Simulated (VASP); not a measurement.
A run of VASP 6.6.1 is set up as follows.

File INCAR:

```
ALGO     = Normal         # electronic algorithm
EDIFF    = 1E-7           # SCF threshold, eV
ENCUT    = 520            # plane-wave cutoff, eV
GGA      = PE             # functional
ISIF     = 2              # what is computed and relaxed
ISMEAR   = 1              # smearing method
LASPH    = True           # aspherical terms in the spheres
LCHARG   = False          # write CHGCAR
LREAL    = False          # projectors in reciprocal space
LWAVE    = False          # write WAVECAR
NBANDS   = 26             # bands
NELM     = 60             # most SCF steps
PREC     = Accurate       # precision mode
SIGMA    = 0.1            # smearing width, eV
```

The input KPOINTS:

```
k-points
0
Gamma
  5 5 5
```

POSCAR

```
LiY3
1.0
    4.9197070000      0.0000000000      0.0000000000
    0.0000000000      4.9197070000      0.0000000000
    0.0000000000      0.0000000000      4.9197070000
Li Y
1 3
Direct
    0.0000000000      0.0000000000      0.0000000000
    0.5000000000      0.5000000000      0.0000000000
    0.5000000000      0.0000000000      0.5000000000
    0.0000000000      0.5000000000      0.5000000000
```

Potentials or basis: VASP PAW PBE potentials, release 64 (Li_sv, Y_sv).

Launch:

```sh
$ cat potpaw_PBE.64/Li_sv/POTCAR potpaw_PBE.64/Y_sv/POTCAR > POTCAR
$ mpirun -np 1 vasp_std > vasp.out
```

Problem. Predict the band gap on the k mesh.

Solution. Zero (bands 18 and 19 overlap by 0.64 eV).

Cost: a run of the PBE single point behind this (4 atoms in its input) needed 20 s on one MPI rank of Intel Xeon 8481C. The host was shared, so the time is rough.
